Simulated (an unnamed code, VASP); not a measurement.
# SrB: VASP beside the unnamed code

File INCAR:

```
PREC = Accurate ; ENCUT = 500
EDIFF = 1E-6 ; ISMEAR = 0
SIGMA = 0.1 ; LREAL = False
LASPH = True ; NELM = 120
ALGO = Normal ; ISIF = 2
LWAVE = False ; LCHARG = True
GGA = PE ; LELF = True
LVHAR = True ; NBANDS = 14
GGA_COMPAT = False
```

KPOINTS

```
regular mesh
0
Gamma
  6 6 6
```

POSCAR

```
SrB
1.0
    0.0000000000      2.6783571200      2.6783571200
    2.6783571200      0.0000000000      2.6783571200
    2.6783571200      2.6783571200      0.0000000000
Sr B
1 1
Direct
    0.5000000000      0.5000000000      0.5000000000
    0.0000000000      0.0000000000      0.0000000000
```

Input for the unnamed code:

```yaml
crystal:
  lattice:
    - [0.0, 2.67835712, 2.67835712]
    - [2.67835712, 0.0, 2.67835712]
    - [2.67835712, 2.67835712, 0.0]
  atoms:
    - { symbol: Sr, position: [0.5, 0.5, 0.5] }
    - { symbol: B, position: [0.0, 0.0, 0.0] }
basis:
  ecutwfc: 420
kpoints:
  mp_grid: { grid: [6, 6, 6] }
hamiltonian:
  xc: pbe
scf:
  occupations: { method: gaussian, width: 0.1 }
  lower_state_search: "off"
output:
  forces: true
  stress: true
  eigenvalues: true
```

Change from the starting cell: species swapped into the GeTe type (Fm-3m, No. 225).

Alike in both runs: task single point; functional PBE; k mesh 6 × 6 × 6; occupations gaussian, width 0.1 eV; no spin polarisation.

```csv
,VASP,unnamed code
version,VASP 6.6.1,unnamed code
potentials or method,"VASP PAW PBE potentials, release 64 (Sr_sv, B)","scalar-relativistic, plane waves, PAW"
plane-wave cutoff (eV),500,420
valence electrons in the cell,13,13
```

The unnamed code gave:

```
gap on the k mesh at the Fermi level (eV) : none
pressure (GPa)                            : 20.3
```

Question: Which values does VASP return?

Answer: gap on the k mesh at the Fermi level (eV): none; pressure (GPa): 20.6.

A gap of «none» marks a metal or a gap that the smearing closes. With one functional, cell and mesh, what is left measures potentials, basis and numerics.

Time and hardware:

|  | VASP | unnamed code |
| --- | --- | --- |
| wall time | not given | 0.64 s |
| run on | 1 core | 1 thread |
| processor | Intel Xeon Platinum 8375C (Ice Lake) | Intel Xeon Platinum 8375C (Ice Lake) |
| launch command | `mpirun -np 1 vasp_std > vasp.out` | `dft run input.yaml --threads 1 --pin off --max-ram 2048MiB --backend cpu --events-out ev --progress --plain --runs-dir out` |

Each run was timed once on a shared host, so it is rough. A time includes anything else that the run computed. The unnamed code was a development build.
